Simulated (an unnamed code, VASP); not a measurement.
BeTe in VASP and in the unnamed code

```
Be Te
1.0
    -0.10247    2.83930    2.83930
     2.83930   -0.10247    2.83930
     2.83930    2.83930   -0.10247
Be Te
1 1
Direct
  0.99832 0.99832 0.99832
  0.25168 0.25168 0.25168
```

Change from the starting cell: epitaxial_111 strain +4.0%.

Alike in both runs: task single point; functional r2SCAN; k mesh 8 × 8 × 8; no spin polarisation.

```csv
,VASP,unnamed code
version,VASP 6.6.1,unnamed code
potentials or method,"VASP PAW PBE potentials, release 64 (Be, Te)","plane waves, PAW"
plane-wave cutoff (eV),520,500
occupations,"gaussian, width 0.01 eV",fixed
valence electrons in the cell,8,18
```

```csv
,VASP,unnamed code,unnamed code less VASP
gap on the k mesh at the Fermi level (eV),2.23,2.24,+0.005
pressure (GPa),-3.1,-3.2,-0.10
"traceless stress, the component that is largest in VASP (GPa)",1.63,1.62,-0.012
rms of the force components (eV/Å),0.005,0.002,-0.0030
```

VASP's potentials were made for PBE, not for r2SCAN. Atom by atom the forces differ by 0.003 eV/Å (rms over components). VASP's potentials hold 8 valence electrons a cell and the unnamed code's 18, so a difference there can come from the potentials and not from the codes.

Neither program's run includes spin-orbit coupling.

How long it took:

- unnamed code: 3.7 s of wall time on 2 threads of an AMD EPYC 7R13 (Zen 3), started by `dft run input.yaml --threads 2 --pin off --max-ram 18432MiB --backend cpu --events-out ev --progress --plain --runs-dir out`.

Each time is that of a single run on a host shared with other jobs, which can slow it. A time includes anything else that the run computed. The unnamed code was a development build.
